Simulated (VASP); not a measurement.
Ga8As7 (a cell with a defect): single point with PBEsol

The system is Ga8As7 (a cell with a defect).

```
Ga As
1.0
    11.32000    0.00000    0.00000
     0.00000    5.66000    0.00000
     0.00000    0.00000    5.66000
Ga As
8 7
Direct
  0.99524 0.00625 0.99137
  0.49525 0.01044 0.99921
  0.25157 0.48818 0.99969
  0.75879 0.51900 0.98365
  0.23796 0.00835 0.51289
  0.75029 0.99912 0.48499
  0.00324 0.50851 0.51474
  0.51958 0.48455 0.50422
  0.12721 0.23697 0.24247
  0.37186 0.74406 0.24934
  0.86636 0.74020 0.22184
  0.37394 0.26496 0.74607
  0.87789 0.25364 0.76151
  0.11113 0.76646 0.76128
  0.63236 0.75812 0.71356
```

```
Program             : VASP 6.6.1
Task                : single point
Functional          : PBEsol
Potentials or basis : VASP PAW PBE potentials, release 64 (Ga_d, As)
Cutoff              : 400 eV
k mesh              : 3 × 3 × 3
Occupations         : fermi-dirac, width 0.05 eV
Spin                : no spin polarisation
```

The largest force is 3.094 eV/Å.

Forces in eV/Å, atoms in the order of the input:
```
Ga  -0.355  0.106  1.375
Ga   0.783 -0.142  0.260
Ga  -0.410  0.790  0.210
Ga  -2.139 -1.197 -1.103
Ga   1.082 -0.472 -0.234
Ga   0.322  1.328 -0.776
Ga  -0.524 -0.525 -1.266
Ga  -0.605 -0.677 -1.443
As  -0.760  0.780  0.246
As   0.245  0.101  0.612
As   1.865  1.278  2.113
As   0.120 -0.486 -0.531
As  -0.586 -0.017 -1.265
As   1.605 -0.925 -0.235
As  -0.642  0.059  2.037
```

Levels at points of the mesh, in eV from the Fermi level:
| k point | band 68 | band 69 | band 70 | band 71 | band 72 | band 73 |
| --- | --- | --- | --- | --- | --- | --- |
| (0.00, 0.00, 0.00) | -1.58 | -1.38 | 0.09 | 0.25 | 0.47 | 0.50 |

Run time: 11 min on 1 thread of Oxide Virtual Turin-like Processor, on a shared host, peak memory 0.43 GiB.

Caveat: the k points lie up to 0.37 Å⁻¹ apart; the cell carries a net charge on a neutralising background, which shifts energy and pressure; the cell is charged against a uniform background, so pressure and absolute levels hang on convention; the PAW data sets were made with another functional, which shifts forces and pressure a little.
